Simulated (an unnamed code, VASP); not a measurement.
CuO: VASP beside the unnamed code

Contents of INCAR:

```
SYSTEM = CuO
  PREC = Accurate
  ENCUT = 820
  EDIFF = 1E-6
  ISMEAR = -1
  SIGMA = 0.05
  LREAL = .False.
  LASPH = .True.
  NELM = 120
  ALGO = Normal
  ISIF = 2
  LWAVE = .False.
  LCHARG = .True.
  GGA = PE
  LELF = .True.
  LVHAR = .True.
  NBANDS = 33
  GGA_COMPAT = .False.
```

KPOINTS

```
Automatic mesh
0
Gamma
  8 8 5
  0 0 0
```

The input POSCAR:

```
CuO
1.0
    2.0108776800     -2.1750855000      0.0000000000
    2.0108776800      2.1750855000      0.0000000000
    0.0000000000      0.0000000000      5.1559280000
Cu O
2 2
Direct
    0.5000000000      0.0000000000      0.0000000000
    0.0000000000      0.5000000000      0.5000000000
    0.5000000000      0.5000000000      0.2500000000
    0.5000000000      0.5000000000      0.7500000000
```

The input input.yaml:

```yaml
crystal:
  lattice:
    - [2.01087768, -2.1750855, 0.0]
    - [2.01087768, 2.1750855, 0.0]
    - [0.0, 0.0, 5.155928]
  atoms:
    - { symbol: Cu, position: [0.5, 0.0, 0.0] }
    - { symbol: Cu, position: [0.0, 0.5, 0.5] }
    - { symbol: O, position: [0.5, 0.5, 0.25] }
    - { symbol: O, position: [0.5, 0.5, 0.75] }
hamiltonian:
  xc: pbe
  pseudopotentials: { kind: paw }
kpoints:
  mp_grid: { grid: [8, 8, 5] }
  band_path:
    path:
      - [[0.0, 0.0, 0.0], [0.463677429, 0.463677429, 0.0], [0.0, 0.5, 0.0], [0.0, 0.5, 0.5], [0.463677429, 0.463677429, 0.5], [0.0, 0.0, 0.5], [0.0, 0.0, 0.0], [-0.5, 0.5, 0.0], [-0.463677429, 0.536322571, 0.0], [-0.463677429, 0.536322571, 0.5], [-0.5, 0.5, 0.5], [-0.5, 0.5, 0.0]]
      - [[0.0, 0.0, 0.5], [-0.5, 0.5, 0.5]]
    npoints: 14
scf:
  occupations: { method: fermi_dirac, width: 0.05 }
  n_extra_bands: 10
output:
  forces: true
  stress: true
  eigenvalues: true
  fatbands: true
```

Alike in both runs: functional PBE; k mesh 8 × 8 × 5; occupations fermi-dirac, width 0.05 eV; no spin polarisation.

|  | VASP | unnamed code |
| --- | --- | --- |
| version | VASP 6.6.1 | unnamed code |
| potentials or method | VASP PAW PBE potentials, release 64 (Cu_sv_GW, O) | unnamed-code PAW |
| plane-wave cutoff (eV) | 820 | 420 |
| valence electrons in the cell | 50 | 50 |
| task | single point | band structure |

|  | VASP | unnamed code | unnamed code less VASP |
| --- | --- | --- | --- |
| gap on the k mesh at the Fermi level (eV) | none | none | - |
| pressure (GPa) | -1.9 | -1.2 | +0.65 |
| traceless stress, the component that is largest in VASP (GPa) | -0.72 | -0.71 | +0.005 |

A gap of «none» marks a metal or a gap that the smearing closes.

Time and hardware:

|  | VASP | unnamed code |
| --- | --- | --- |
| wall time | not given | 7.2 s |
| run on | 1 core | 2 threads |
| processor | Intel Xeon Platinum 8259CL (Skylake/Cascade Lake) | Arm Neoverse V1 |
| launch command | `mpirun -np 1 vasp_std > vasp.out` | `dft run input.yaml --threads 2 --pin off --max-ram 5632MiB --backend cpu --events-out ev --progress --plain --runs-dir out` |

Each run was timed once on a shared host, so it is rough. A run may also have computed things that aren't shown. The unnamed code was a development build. These times show the scale of the cost.
